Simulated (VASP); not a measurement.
# CdSe2: single point with PBEsol

Crystal: CdSe2.

```
Cd Se
1.0
     5.66288    0.03881    0.86926
    -1.40672    3.75369   -0.00912
     1.11071    0.63430    7.37676
Cd Se
2 4
Direct
  0.97071 0.97230 0.10387
  0.53852 0.06463 0.95001
  0.18840 0.50090 0.26544
  0.13278 0.94697 0.73799
  0.59149 0.36271 0.26227
  0.70762 0.67547 0.70518
```

- Program: VASP 6.6.1
- Task: single point
- Functional: PBEsol
- Potentials or basis: VASP PAW PBE potentials, release 64 (Cd, Se)
- Cutoff: 520 eV
- k mesh: 6 × 6 × 2
- Occupations: fermi-dirac, width 0.05 eV
- Spin: no spin polarisation

- Pressure: 0.3 GPa
- Largest force: 0.054 eV/Å
- Band gap on the k mesh: zero (bands 24 and 25 overlap by 0.88 eV)

Forces on the atoms (eV/Å):
```
Cd  -0.008  0.005 -0.002
Cd  -0.007  0.001 -0.001
Se   0.001  0.021  0.040
Se   0.031  0.006 -0.034
Se  -0.006 -0.019  0.047
Se  -0.011 -0.015 -0.051
```

Stress tensor (GPa, compression positive):
```
0.29 0.05 0.00
0.05 0.36 0.05
0.00 0.05 0.37
```

Levels at points of the mesh, in eV from the Fermi level:
```tsv
k point	band 20	band 21	band 22	band 23	band 24	band 25	band 26	band 27	band 28	band 29
(0.00, 0.00, 0.00)	-1.70	-1.64	-1.01	-0.70	-0.11	0.90	1.54	2.55	3.30	3.80
(0.50, 0.00, 0.00)	-2.23	-1.73	-1.35	-1.01	0.26	0.38	0.68	2.36	3.04	4.25
(0.00, 0.50, 0.00)	-2.82	-1.83	-1.32	-1.10	-0.84	0.96	1.72	2.12	3.56	4.04
(0.50, 0.50, 0.00)	-2.59	-2.37	-1.42	-1.09	-0.79	-0.49	1.92	2.30	3.43	4.74
(0.00, 0.00, 0.50)	-1.80	-1.62	-1.26	-1.21	-0.14	1.69	2.04	2.72	3.39	3.98
(0.50, 0.00, 0.50)	-2.11	-1.92	-1.79	-0.82	0.27	0.41	0.53	2.29	3.37	4.53
(0.00, 0.50, 0.50)	-2.25	-1.82	-1.40	-1.12	-1.02	1.04	1.35	2.14	3.15	3.66
(0.50, 0.50, 0.50)	-2.40	-2.18	-1.91	-1.16	-0.84	-0.61	1.29	2.32	2.90	4.93
```

Run time: 4.3 min on 1 thread of Intel(R) Xeon(R) Platinum 8259CL CPU @ 2.50GHz (Skylake/Cascade Lake), with other jobs on the host, peak memory 0.36 GiB.

Caveat: the k points lie up to 0.42 Å⁻¹ apart, too coarse for converged energies and pressures of a metal; the PAW data sets were made with another functional, which shifts forces and pressure a little.
